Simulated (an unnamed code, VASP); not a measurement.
**Ag in VASP and in the unnamed code**

POSCAR

```
Ag
1.0
    2.9036957658      0.0000000000      0.0000000000
   -1.4518478829      2.5146742980      0.0000000000
    0.0000000000      0.0000000000      4.5341932447
Ag
2
Direct
    0.3333333333      0.6666666667      0.2500000000
    0.6666666667      0.3333333333      0.7500000000
```

Contents of INCAR.step1:

```
ALGO = Normal
EDIFF = 1E-4
ENCUT = 520
GGA = PE
ISMEAR = 0
LASPH = True
LCHARG = False
LREAL = False
LWAVE = True
NBANDS = 18
NELM = 60
PREC = Accurate
SIGMA = 0.15
```

INCAR.step2

```
ALGO = Normal
EDIFF = 1E-7
ENCUT = 520
ISIF = 2
ISMEAR = 0
ISTART = 1
LASPH = True
LCHARG = True
LELF = True
LMIXTAU = True
LREAL = False
LVHAR = True
LWAVE = False
METAGGA = R2SCAN
NBANDS = 18
NELM = 60
PREC = Accurate
SIGMA = 0.15
```

Contents of KPOINTS:

```
k-points
0
Gamma
  24 24 14
```

Input for the unnamed code:

```yaml
crystal:
  lattice:
    - [2.9036957658, 0.0, 0.0]
    - [-1.4518478829, 2.514674298, 0.0]
    - [0.0, 0.0, 4.5341932447]
  atoms:
    - { symbol: Ag, position: [0.3333333333, 0.6666666667, 0.25] }
    - { symbol: Ag, position: [0.6666666667, 0.3333333333, 0.75] }
basis:
  ecutwfc: 500
kpoints:
  mp_grid: { grid: [24, 24, 14] }
hamiltonian:
  xc: r2scan
scf:
  occupations: { method: gaussian, width: 0.15 }
output:
  forces: true
  stress: true
  eigenvalues: true
```

Change from the starting cell: strain -0.0450 x Voigt [0, 0, 1, 0, 0, 0], atoms carried along.

Alike in both runs: task single point; functional r2SCAN; k mesh 24 × 24 × 14; occupations gaussian, width 0.15 eV; no spin polarisation.

|  | VASP | unnamed code |
| --- | --- | --- |
| version | VASP 6.6.1 | unnamed code |
| potentials or method | VASP PAW PBE potentials, release 64 (Ag) | scalar-relativistic, plane waves, PAW |
| plane-wave cutoff (eV) | 520 | 500 |
| valence electrons in the cell | 22 | 38 |

The unnamed code gave:

- gap on the k mesh at the Fermi level (eV): none
- pressure (GPa): 5.6
- traceless stress, the component that is largest in VASP (GPa): 3.89

Q: Estimate VASP's values.

A: gap on the k mesh at the Fermi level (eV): none; pressure (GPa): 5.8; traceless stress, the component that is largest in VASP (GPa): 3.96.

VASP's potentials were made for PBE, not for r2SCAN. A gap of «none» marks a metal or a gap that the smearing closes. VASP's potentials hold 22 valence electrons a cell and the unnamed code's 38, so a difference there can come from the potentials and not from the codes.

Run times:

- unnamed code: 23 s of wall time on 1 thread of an Intel Xeon Platinum 8488C (Sapphire Rapids), started by `dft run input.yaml --threads 1 --pin off --max-ram 2560MiB --backend cpu --events-out ev --progress --plain --runs-dir out`.

Each time is that of a single run on a shared host, so it is rough. A time includes anything else that the run computed. The unnamed code was a development build.
